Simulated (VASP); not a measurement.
# Al15N15O (a cell with a defect) (V_Al-O_N) in VASP: further runs

Aim: see how the results for Al15N15O (a cell with a defect) (V_Al-O_N) move with the level of theory and the settings. Levels: PBE, r2SCAN. Tasks: single point.

All numbers are computed with VASP 6.6.1; they aren't measurements. Logs are shortened: lines on timing, memory, paths and dates and some standing lists are left out, and cuts for length are marked.

## Step 1: The cell of the first run

The cell holds a defect, 31 atoms: a = 6.260 Å, b = 6.260 Å, c = 10.035 Å, α = 90.00°, β = 90.00°, γ = 120.00°.

## Step 2: Single point, PBE

Contents of INCAR:

```
SYSTEM = Al15N15O
PREC = Accurate ; ENCUT = 520
EDIFF = 1E-6 ; ISMEAR = 0
SIGMA = 0.01 ; LREAL = Auto
LASPH = .True. ; NELM = 80
ALGO = Normal ; ISIF = 2
LWAVE = .False. ; LCHARG = .True.
GGA = PE ; LELF = .True.
LVHAR = .True. ; NELECT = 128.0
NBANDS = 84
```

Contents of KPOINTS:

```
Automatic mesh
0
Gamma
  1 1 1
  0.25 0.25 0.25
```

Contents of POSCAR:

```
Al15N15O
1.0
    6.2595139128      0.0000000578      0.0000000000
   -3.1297570064      5.4208980350      0.0000000000
    0.0000000000      0.0000000000     10.0348065929
Al O N
15 1 15
Direct
    0.3344444415      0.1681316590      0.2524672306
    0.3320808792      0.1704081266      0.7488069566
    0.1678026729      0.3348183831      0.9923735252
    0.3343288609      0.6636800201      0.2579964562
    0.1712912789      0.8272506055      0.4968687280
    0.3316228867      0.6620192517      0.7453748641
    0.1688554770      0.8347776210      1.0018885059
    0.8388419710      0.1681532298      0.2579508034
    0.6755292063      0.3313254799      0.4968860985
    0.8404884626      0.1708237917      0.7453671926
    0.6678454158      0.3338653225      1.0018662519
    0.8341016073      0.6683682062      0.2516134132
    0.6630592022      0.8393721627      0.4973812570
    0.8339099037      0.6686846293      0.7470508161
    0.6667688440      0.8359323102      1.0002873683
    0.3472509139      0.1554523012      0.4334051881
    0.1708407915      0.3317652010      0.1864584204
    0.3367072586      0.1658556517      0.9421940498
    0.1698463745      0.3326848641      0.7131457450
    0.3426769392      0.6848798242      0.4377369832
    0.1677088526      0.8326277265      0.1907042778
    0.3349459560      0.6747120418      0.9410343273
    0.1695235218      0.8359357179      0.6881488363
    0.8175429156      0.1596396881      0.4377038574
    0.6698394495      0.3346684005      0.1906731054
    0.8278278130      0.1675639821      0.9410154539
    0.6668051332      0.3331036456      0.6881825660
    0.8330001226      0.6695119287      0.4399411073
    0.6702504037      0.8322169469      0.1879360724
    0.8336862731      0.6688115016      0.9390133878
    0.6688710382      0.8335128822      0.6919909247
```

Potentials or basis: VASP PAW PBE potentials, release 64 (Al, O, N).

Command:

```sh
> cat potpaw_PBE.64/Al/POTCAR potpaw_PBE.64/O/POTCAR potpaw_PBE.64/N/POTCAR > POTCAR
> mpirun -np 1 vasp_std > vasp.out
```

OUTCAR:

```text
SYSTEM = Al15N15O
   PREC = Accurate
   ENCUT = 520
   EDIFF = 1E-6
   ISMEAR = 0
   LREAL = Auto
   LASPH = .True.
   NELM = 80
   ISIF = 2
   GGA = PE
   NELECT = 128.0

 ion  position               nearest neighbor table
   1  0.334  0.168  0.252-  16 1.82  17 1.89  25 1.92  21 1.92   5 3.07   9 3.07   7 3.10  11 3.10
                             4 3.10   8 3.10  12 3.13  12 3.13   8 3.16   4 3.16   3 3.17
   2  0.332  0.170  0.749-  19 1.80  23 1.91  27 1.91  18 1.94   3 3.02  10 3.08   6 3.08   7 3.12
                            11 3.12  14 3.13  14 3.13   5 3.14   9 3.14   6 3.18  10 3.18
   3  0.168  0.335  0.992-  18 1.90  22 1.91  26 1.91  17 1.95   2 3.02   6 3.05  10 3.05   7 3.13
                            11 3.13  15 3.13  15 3.13  11 3.13   7 3.13   1 3.17   8 3.21   4 3.21
   4  0.334  0.664  0.258-  20 1.81  17 1.94  21 1.94  29 1.95   5 2.98  13 2.99   8 3.10   1 3.10
                            12 3.11  12 3.15   7 3.15  15 3.15   1 3.16   8 3.16   3 3.21
   5  0.171  0.827  0.497-  20 1.80  16 1.89  23 1.92  28 1.92   4 2.98  13 3.04   6 3.06  12 3.07
                             1 3.07   9 3.10  14 3.11   2 3.14   9 3.16  13 3.22
   6  0.332  0.662  0.745-  19 1.81  31 1.91  23 1.91  22 1.96   3 3.05   5 3.06  13 3.07  10 3.07
                             2 3.08  14 3.12  14 3.14  15 3.14   7 3.15   2 3.18  10 3.19
   7  0.169  0.835  0.002-  22 1.87  18 1.89  21 1.89  30 1.92  12 3.09   1 3.10  15 3.11  11 3.12
                             2 3.12   3 3.13   3 3.13  11 3.14  14 3.14  15 3.15   4 3.15   6 3.15
   8  0.839  0.168  0.258-  24 1.81  17 1.94  25 1.94  29 1.95   9 2.98  13 2.99   4 3.10   1 3.10
                            12 3.11  12 3.15  15 3.15  11 3.15   1 3.16   4 3.16   3 3.21
   9  0.676  0.331  0.497-  24 1.80  16 1.89  27 1.92  28 1.92   8 2.98  13 3.04  10 3.05  12 3.07
[... 15 lines left out ...]
  18  0.337  0.166  0.942-   7 1.89  11 1.89   3 1.90   2 1.94
  19  0.170  0.333  0.713-   2 1.80   6 1.81  10 1.81
  20  0.343  0.685  0.438-   5 1.80   4 1.81  13 1.84
  21  0.168  0.833  0.191-   7 1.89  12 1.91   1 1.92   4 1.94
  22  0.335  0.675  0.941-   7 1.87  15 1.89   3 1.91   6 1.96
  23  0.170  0.836  0.688-   6 1.91   2 1.91  14 1.91   5 1.92
  24  0.818  0.160  0.438-   9 1.80   8 1.81  13 1.84
  25  0.670  0.335  0.191-  11 1.89  12 1.91   1 1.92   8 1.94
  26  0.828  0.168  0.941-  11 1.87  15 1.89   3 1.91  10 1.96
  27  0.667  0.333  0.688-  10 1.91  14 1.91   2 1.91   9 1.92
  28  0.833  0.670  0.440-  12 1.89   9 1.92   5 1.92  13 1.93
  29  0.670  0.832  0.188-  15 1.88  12 1.89   8 1.95   4 1.95
  30  0.834  0.669  0.939-  15 1.91  11 1.92   7 1.92  14 1.93
  31  0.669  0.834  0.692-  14 1.87   6 1.91  10 1.91  13 1.95

  LATTYP: Found a hexagonal cell.
 ALAT       =     6.2595139128
 C/A-ratio  =     1.6031287306

  Lattice vectors:

 A1 = (   6.2595139128,   0.0000000578,   0.0000000000)
 A2 = (  -3.1297570064,   5.4208980350,   0.0000000000)
 A3 = (   0.0000000000,   0.0000000000,  10.0348065929)

Analysis of symmetry for initial positions (statically):
=====================================================================
 Subroutine PRICEL returns:
 Original cell was already a primitive cell.

 Routine SETGRP: Setting up the symmetry group for a
 hexagonal supercell.

 Subroutine GETGRP returns: Found  1 space group operations
 (whereof  1 operations were pure point group operations)
 out of a pool of 24 trial point group operations.

The static configuration has the point symmetry C_1 .

Analysis of symmetry for dynamics (positions and initial velocities):
=====================================================================
 Subroutine PRICEL returns:
 Original cell was already a primitive cell.

 Routine SETGRP: Setting up the symmetry group for a
 hexagonal supercell.

 Subroutine GETGRP returns: Found  1 space group operations
 (whereof  1 operations were pure point group operations)
 out of a pool of 24 trial point group operations.

The dynamic configuration has the point symmetry C_1 .

 Subroutine INISYM returns: Found  1 space group operations
 (whereof  1 operations are pure point group operations),
 and found     1 'primitive' translations

----------------------------------------------------------------------------------------

                                     Primitive cell

  volume of cell :     340.5029

  direct lattice vectors                    reciprocal lattice vectors
     6.259513913  0.000000058  0.000000000     0.159756813  0.092235641  0.000000000
    -3.129757006  5.420898035  0.000000000    -0.000000002  0.184471279  0.000000000
     0.000000000  0.000000000 10.034806593     0.000000000  0.000000000  0.099653141

  length of vectors
[... 75 lines left out ...]
 generate k-points for:    1    1    1

 Generating k-lattice:

  Cartesian coordinates                     Fractional coordinates (reciprocal lattice)
     0.159756813  0.092235641  0.000000000     1.000000000 -0.000000000  0.000000000
    -0.000000002  0.184471279  0.000000000     0.000000000  1.000000000  0.000000000
     0.000000000  0.000000000  0.099653141     0.000000000  0.000000000  1.000000000

  Length of vectors
     0.184471279  0.184471279  0.099653141

  Shift w.r.t. Gamma in fractional coordinates (k-lattice)
     0.250000000  0.250000000  0.250000000

 Subroutine IBZKPT returns following result:
 ===========================================

 Found      6 irreducible k-points:

 Following reciprocal coordinates:
            Coordinates               Weight
  0.250000  0.250000  0.250000      2.000000
 -0.250000  0.500000  0.250000      2.000000
  0.500000  0.250000  0.250000      2.000000
 -0.250000 -0.250000  0.250000      2.000000
  0.250000  0.500000  0.250000      2.000000
  0.500000 -0.250000  0.250000      2.000000
   k-points           NKPTS =      6   k-points in BZ     NKDIM =      6   number of bands    NBANDS=     84
   number of dos      NEDOS =    301   number of ions     NIONS =     31
   total plane-waves  NPLWV = 184320
   dimension x,y,z NGX =    48 NGY =   48 NGZ =   80
   dimension x,y,z NGXF=    96 NGYF=   96 NGZF=  160
   ions per type =              15   1  15
   NGX,Y,Z   is equivalent  to a cutoff of  12.75, 12.75, 13.25 a.u.
   NGXF,Y,Z  is equivalent  to a cutoff of  25.50, 25.50, 26.51 a.u.
 SYSTEM =  Al15N15O
   PREC   = accura    normal or accurate (medium, high low for compatibility)
   ISTART =      0    job   : 0-new  1-cont  2-samecut
   ICHARG =      2    charge: 1-file 2-atom 10-const
   ISPIN  =      1    spin polarized calculation?
   LNONCOLLINEAR =      F non collinear calculations
   LSORBIT =      F    spin-orbit coupling
   LASPH  =      T    aspherical Exc in radial PAW
   ENCUT  =  520.0 eV  38.22 Ry    6.18 a.u.  11.64 11.64 18.66*2*pi/ulx,y,z
   NELM   =     80;   NELMIN=  2; NELMDL= -5     # of ELM steps
   EDIFF  = 0.1E-05   stopping-criterion for ELM
   LREAL  =      T    real-space projection
   EDIFFG = 0.1E-04   stopping-criterion for IOM
   NSW    =      0    number of steps for IOM
   IBRION =     -1    ionic relax: 0-MD 1-quasi-New 2-CG
   NFREE  =      0    steps in history (QN), initial steepest desc. (CG)
   ISIF   =      2    stress and relaxation
   ISYM   =      2    0-nonsym 1-usesym 2-fastsym
   POTIM  = 0.5000    time-step for ionic-motion
   TEBEG  =    0.0;   TEEND  =   0.0 temperature during run
   PSTRESS=    0.0 pullay stress
   NELECT =     128.0000    total number of electrons
   NUPDOWN=      -1.0000    fix difference up-down
   EMIN   =  10.00;   EMAX   =-10.00  energy-range for DOS
   EFERMI =   0.00;   METHOD = LEGACY
   ISMEAR =     0;   SIGMA  =   0.01  broadening in eV -4-tet -1-fermi 0-gaus
   EFERMI_NEDOS =   21; number of points for ismear=-14 and -15
   IALGO  =     38    algorithm
   IMIX   =      4    mixing-type and parameters
     AMIX     =   0.40;   BMIX     =  1.00
     AMIX_MAG =   1.60;   BMIX_MAG =  1.00
  volume/ion in A,a.u.               =      10.98        74.12
  Fermi-wavevector in a.u.,A,eV,Ry     =   1.181511  2.232733 18.993310  1.395969
  Thomas-Fermi vector in A             =   2.317783
   LORBIT       =      0    0 simple, 1 ext, 2 COOP (PROOUT), +10 PAW based schemes
   GGA     = PE    functional components
   LHFCALC =     F    Hartree Fock is set to
   AEXX    =    0.0000 exact exchange contribution
   IVDW    =     0    specifies the selected vdW correction
   LEPSILON=     F    determine dielectric tensor
   LRPA    =     F    only Hartree local field effects (RPA)
 non-spin polarized calculation
 Gauss-broadening in eV      SIGMA  =   0.01
  energy-cutoff  :      520.00
  volume of cell :      340.50
 maximum number of plane-waves:      9148
 NGX is ok and might be reduce to    48
   NGX = 23   NGY = 23   NGZ = 37

 number of electron     128.0000001 magnetization

 Free energy of the ion-electron system (eV)
  ---------------------------------------------------
  ext. energy  EPLUGINS =         0.00000000
  ---------------------------------------------------
  free energy    TOTEN  =      -216.83354630 eV

  energy without entropy =     -216.83354630  energy(sigma->0) =     -216.83354630

 E-fermi :   6.8717     XC(G=0): -10.7046

 val. band max:        6.8228833329   @ k =   0.2500   0.5000   0.2500
 cond. band min:      10.7825116743   @ k =   0.2500   0.5000   0.2500
 fundamental gap:      3.9596283414
 Fermi energy:         6.8716717159

 k-point     1 :       0.2500    0.2500    0.2500
  band No.  band energies     occupation
      1     -12.3214      2.00000
      2      -9.2561      2.00000
      3      -8.7578      2.00000
      4      -8.6492      2.00000
      5      -8.5321      2.00000
      6      -8.2548      2.00000
[... 463 lines left out ...]
     75      12.5180      0.00000
     76      12.7031      0.00000
 [bands above 76 left out]

------------------------ aborting loop because EDIFF is reached ----------------------------------------

  FORCE on cell =-STRESS in cart. coord.  units (eV):
  Direction    XX          YY          ZZ          XY          YZ          ZX
  --------------------------------------------------------------------------------------
  -------------------------------------------------------------------------------------
  Total       17.1592261     15.1364367     22.8473766     -1.7991881      0.0923733     -0.1779979
  in kB       80.7397542     71.2218706    107.5043570     -8.4657669      0.4346464     -0.8375383
  external PRESSURE =      86.4886606 kB  Pullay stress =       0.0000000 kB

 VOLUME and BASIS-vectors are now :
 -----------------------------------------------------------------------------
  energy-cutoff  :      520.00
  volume of cell :      340.50
      direct lattice vectors                 reciprocal lattice vectors
     6.259513913  0.000000058  0.000000000     0.159756813  0.092235641  0.000000000
    -3.129757006  5.420898035  0.000000000    -0.000000002  0.184471279  0.000000000
     0.000000000  0.000000000 10.034806593     0.000000000  0.000000000  0.099653141

 POSITION                                       TOTAL-FORCE (eV/Angst)
 -----------------------------------------------------------------------------------
      1.56725      0.91142      2.53346         0.078440     -0.045760      0.011473
      1.54533      0.92377      7.51413         0.157029     -0.081249      0.013975
      0.00246      1.81502      9.95828        -0.116572      0.060641      0.008879
      0.01558      3.59774      2.58894         0.113529     -0.045847     -0.019735
     -1.51689      4.48444      4.98598        -0.098872      0.097204      0.016245
      0.00384      3.58874      7.47969         0.108328     -0.075262     -0.014929
[... 23 lines left out ...]
      3.12525      3.62556      9.42282         0.162667     -0.083930      0.000749
      1.57811      4.51839      6.94400        -0.192118      0.117672     -0.128689
 -----------------------------------------------------------------------------------
    total drift:                                0.010016      0.006671      0.000068

  FREE ENERGIE OF THE ION-ELECTRON SYSTEM (eV)
  ---------------------------------------------------
  free  energy   TOTEN  =      -216.8335462965 eV

  energy  without entropy=     -216.8335462965  energy(sigma->0) =     -216.83354630
```

It took 3.7 min on 1 thread of Intel Xeon 6975P-C (Granite Rapids), shared host; peak memory 0.47 GiB.

Results:

```yaml
Free_energy: -216.8335 eV
Largest_force: 0.284 eV/Å
```

Forces on the atoms (eV/Å):
```
Al   0.078 -0.046  0.011
Al   0.157 -0.081  0.014
Al  -0.117  0.061  0.009
Al   0.114 -0.046 -0.020
Al  -0.099  0.097  0.016
Al   0.108 -0.075 -0.015
Al  -0.114  0.073 -0.004
Al   0.098 -0.078 -0.014
Al  -0.138  0.037  0.018
Al   0.121 -0.053 -0.014
Al  -0.115  0.047 -0.005
Al   0.076 -0.044  0.027
Al  -0.057  0.028  0.023
Al   0.157 -0.089 -0.004
Al  -0.108  0.049  0.010
O    0.145 -0.086  0.012
N   -0.190  0.105  0.023
N    0.180 -0.103  0.047
N   -0.245  0.140 -0.032
N    0.119 -0.090 -0.014
N   -0.129  0.097 -0.026
N    0.195 -0.107 -0.029
N   -0.165  0.080  0.094
N    0.137 -0.049 -0.016
N   -0.148  0.075 -0.023
N    0.189 -0.105 -0.025
N   -0.165  0.095  0.090
N    0.095 -0.053 -0.022
N   -0.149  0.087 -0.003
N    0.163 -0.084  0.001
N   -0.192  0.118 -0.129
```

Caveat: the k points lie up to 1.16 Å⁻¹ apart; the cell carries a net charge on a neutralising background, which shifts energy and pressure; the cell is charged against a uniform background, so pressure and absolute levels hang on convention.

## Step 3: Single point, PBE

Contents of INCAR:

```
SYSTEM = Al15N15O
PREC = Accurate ; ENCUT = 520
EDIFF = 1E-6 ; ISMEAR = 0
SIGMA = 0.01 ; LREAL = Auto
LASPH = .True. ; NELM = 80
ALGO = Normal ; ISIF = 2
LWAVE = .False. ; LCHARG = .False.
GGA = PE ; NBANDS = 84
```

KPOINTS is that of step 2.

Contents of POSCAR:

```
Al15N15O
1.0
    6.2595139128      0.0000000578      0.0000000000
   -3.1297570064      5.4208980350      0.0000000000
    0.0000000000      0.0000000000     10.0348065929
Al O N
15 1 15
Direct
    0.3278132194      0.1711629266      0.2515751102
    0.3275126654      0.1712930183      0.7507968276
    0.1631916080      0.3355255473      0.9993389385
    0.3451915759      0.6812959576      0.2445993481
    0.1808956053      0.8504440846      0.5022411609
    0.3289555556      0.6571337872      0.7496087552
    0.1672972617      0.8359597410      1.0006126084
    0.8174578817      0.1537854195      0.2443457391
    0.6486094752      0.3179076578      0.5020462027
    0.8415588170      0.1696675715      0.7497291673
    0.6627950246      0.3316195931      1.0005985118
    0.8350267955      0.6641688886      0.2468237615
    0.6881918699      0.8109564484      0.5163661546
    0.8386167625      0.6600798360      0.7527788571
    0.6672585191      0.8314187830      0.9945406437
    0.3285927911      0.1704040375      0.4355658627
    0.1609801363      0.3377014221      0.1984551926
    0.3299938578      0.1687113272      0.9429895543
    0.1663786148      0.3323179332      0.6969153462
    0.4276494208      0.7983120256      0.4246783061
    0.1681208336      0.8378597814      0.1905590574
    0.3311037849      0.6704534329      0.9423433885
    0.1723637321      0.8349302460      0.6886756817
    0.6998902708      0.0706633593      0.4240645423
    0.6611002327      0.3311597255      0.1905218844
    0.8280875973      0.1675511978      0.9424210024
    0.6637845278      0.3260391571      0.6885641138
    0.8462730915      0.6526256504      0.4393219663
    0.6724041173      0.8265867785      0.1821452658
    0.8340644521      0.6646541556      0.9400924044
    0.6719892784      0.8264193534      0.6983938802
```

Potentials or basis: VASP PAW PBE potentials, release 64 (Al, O, N).

Command:

```sh
> cat potpaw_PBE.64/Al/POTCAR potpaw_PBE.64/O/POTCAR potpaw_PBE.64/N/POTCAR > POTCAR
> mpirun -np 1 vasp_std > vasp.out
```

Wall time 3.9 min (1 thread of Intel Xeon 6975P-C (Granite Rapids), shared host); peak memory 0.46 GiB.

It converged, with:

```yaml
Free_energy: -229.6892 eV
Pressure: 0.1 GPa
Largest_force: 0.264 eV/Å
Band_gap_on_the_k_mesh: 2.56 eV
```

Forces in eV/Å, atoms in the order of the input:
```
Al   0.078 -0.047 -0.020
Al   0.109 -0.066  0.045
Al  -0.100  0.057  0.002
Al   0.098 -0.117 -0.048
Al  -0.176  0.003  0.005
Al   0.092 -0.096  0.012
Al  -0.111  0.088 -0.017
Al   0.149 -0.031 -0.053
Al  -0.089  0.144  0.016
Al   0.131 -0.035  0.003
Al  -0.135  0.044 -0.014
Al   0.103 -0.063  0.033
Al   0.135 -0.080  0.102
Al   0.149 -0.096 -0.017
Al  -0.132  0.071  0.033
O    0.136 -0.086 -0.015
N   -0.198  0.126  0.002
N    0.175 -0.098  0.036
N   -0.232  0.124 -0.016
N   -0.033 -0.097 -0.073
N   -0.172  0.077  0.029
N    0.194 -0.098 -0.023
N   -0.150  0.061  0.042
N    0.069  0.091  0.018
N   -0.149  0.101  0.026
N    0.193 -0.113 -0.026
N   -0.134  0.118  0.045
N    0.063 -0.031  0.015
N   -0.132  0.061 -0.047
N    0.207 -0.113  0.015
N   -0.138  0.100 -0.110
```

Stress tensor (GPa, compression positive):
```
-0.16 -2.73  0.92
-2.73 -3.33 -0.53
 0.92 -0.53  3.90
```

Levels at points of the mesh, in eV from the valence-band top:
```csv
k point,band 60,band 61,band 62,band 63,band 64,band 65,band 66,band 67
"(0.25, 0.25, 0.25)",-1.26,-1.16,-1.06,-0.02,2.56,4.86,5.00,5.13
```

Caveat: the k points lie up to 1.16 Å⁻¹ apart.

[end of part 1 of 3]
